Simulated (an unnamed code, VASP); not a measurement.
**SiO2 in VASP and in the unnamed code**

Contents of INCAR:

```
SYSTEM = SiO2
ALGO = Normal
EDIFF = 1E-8
ENCUT = 520
GGA = PE
ISIF = 2
ISMEAR = -1
LASPH = .TRUE.
LCHARG = .FALSE.
LEFG = .TRUE.
LREAL = Auto
LWAVE = .FALSE.
NBANDS = 63
NELM = 100
PREC = Accurate
SIGMA = 0.02
```

File KPOINTS:

```
k-points
0
G
  4 4 4
  0 0 0
```

Contents of POSCAR:

```
SiO2
1.0
   -4.4584913300      4.4584913300      4.4584913300
    4.4584913300     -4.4584913300      4.4584913300
    4.4584913300      4.4584913300     -4.4584913300
Si O
6 12
Direct
    0.5000000000      0.7500000000      0.2500000000
    0.7500000000      0.5000000000      0.2500000000
    0.2500000000      0.7500000000      0.5000000000
    0.2500000000      0.5000000000      0.7500000000
    0.5000000000      0.2500000000      0.7500000000
    0.7500000000      0.2500000000      0.5000000000
    0.6787950240      0.3863486126      0.0000000000
    0.2924464113      0.6136513874      0.6136513874
    0.6787950240      0.0000000000      0.3863486126
    0.3863486126      0.6787950240      0.0000000000
    0.0000000000      0.6787950240      0.3863486126
    0.6136513874      0.2924464113      0.6136513874
    0.6136513874      0.6136513874      0.2924464113
    0.0000000000      0.3863486126      0.6787950240
    0.3863486126      0.0000000000      0.6787950240
    0.3116613890      0.3055494561      0.7003874875
    0.7075535887      0.3212049760      0.3212049760
    0.3212049760      0.7075535887      0.3212049760
```

Input for the unnamed code:

```yaml
crystal:
  lattice:
    - [-4.45849133, 4.45849133, 4.45849133]
    - [4.45849133, -4.45849133, 4.45849133]
    - [4.45849133, 4.45849133, -4.45849133]
  atoms:
    - { symbol: Si, position: [0.5, 0.75, 0.25] }
    - { symbol: Si, position: [0.75, 0.5, 0.25] }
    - { symbol: Si, position: [0.25, 0.75, 0.5] }
    - { symbol: Si, position: [0.25, 0.5, 0.75] }
    - { symbol: Si, position: [0.5, 0.25, 0.75] }
    - { symbol: Si, position: [0.75, 0.25, 0.5] }
    - { symbol: O, position: [0.678795024, 0.3863486126, 0.0] }
    - { symbol: O, position: [0.2924464113, 0.6136513874, 0.6136513874] }
    - { symbol: O, position: [0.678795024, 0.0, 0.3863486126] }
    - { symbol: O, position: [0.3863486126, 0.678795024, 0.0] }
    - { symbol: O, position: [0.0, 0.678795024, 0.3863486126] }
    - { symbol: O, position: [0.6136513874, 0.2924464113, 0.6136513874] }
    - { symbol: O, position: [0.6136513874, 0.6136513874, 0.2924464113] }
    - { symbol: O, position: [0.0, 0.3863486126, 0.678795024] }
    - { symbol: O, position: [0.3863486126, 0.0, 0.678795024] }
    - { symbol: O, position: [0.311661389, 0.3055494561, 0.7003874875] }
    - { symbol: O, position: [0.7075535887, 0.321204976, 0.321204976] }
    - { symbol: O, position: [0.321204976, 0.7075535887, 0.321204976] }
kpoints:
  mp_grid: { grid: [4, 4, 4] }
scf:
  occupations: { method: fermi_dirac, width: 0.02 }
hamiltonian:
  xc: pbe
  pseudopotentials: { kind: paw, frozen_core: stored }
output:
  forces: true
  stress: true
  populations: true
  efg: { quadrupole_moments_barn: { O: -0.02558 } }
  write_density: true
  write_potential: true
  elf: true
  volumetric_format: npy
```

Alike in both runs: task electric field gradients; functional PBE; k mesh 4 × 4 × 4; occupations fermi-dirac, width 0.02 eV; no spin polarisation.

|  | VASP | unnamed code |
| --- | --- | --- |
| version | VASP 6.6.1 | unnamed code |
| potentials or method | VASP PAW PBE potentials, release 64 (Si, O) | plane-wave PAW, scalar-relativistic |
| plane-wave cutoff (eV) | 520 | 420 |
| valence electrons in the cell | 96 | 96 |

The unnamed code gave:

* gap on the k mesh at the Fermi level (eV): 5.58
* pressure (GPa): -0.8
* traceless stress, the component that is largest in VASP (GPa): -0.37
* rms of the force components (eV/Å): 0.337
* size of Vzz on the site where it differs most (V/Å²): 104.3

Q: What did VASP give for the same quantities?

A: gap on the k mesh at the Fermi level (eV): 5.58; pressure (GPa): -0.8; traceless stress, the component that is largest in VASP (GPa): -0.37; rms of the force components (eV/Å): 0.341; size of Vzz on the site where it differs most (V/Å²): 96.8.

Atom by atom the forces differ by 0.006 eV/Å (rms over components). The unnamed code's warnings: xc potential rough in thin density.

How long it took:

- unnamed code: 51 s of wall time on 1 thread of an AMD EPYC 9R14 (Zen 4), started by `dft run input.yaml --threads 1 --pin off --max-ram 3072MiB --backend cpu --events-out ev --progress --plain --runs-dir out`.

Each time is that of a single run on a host shared with other jobs, which can slow it. A time includes anything else that the run computed. The unnamed code was a development build.
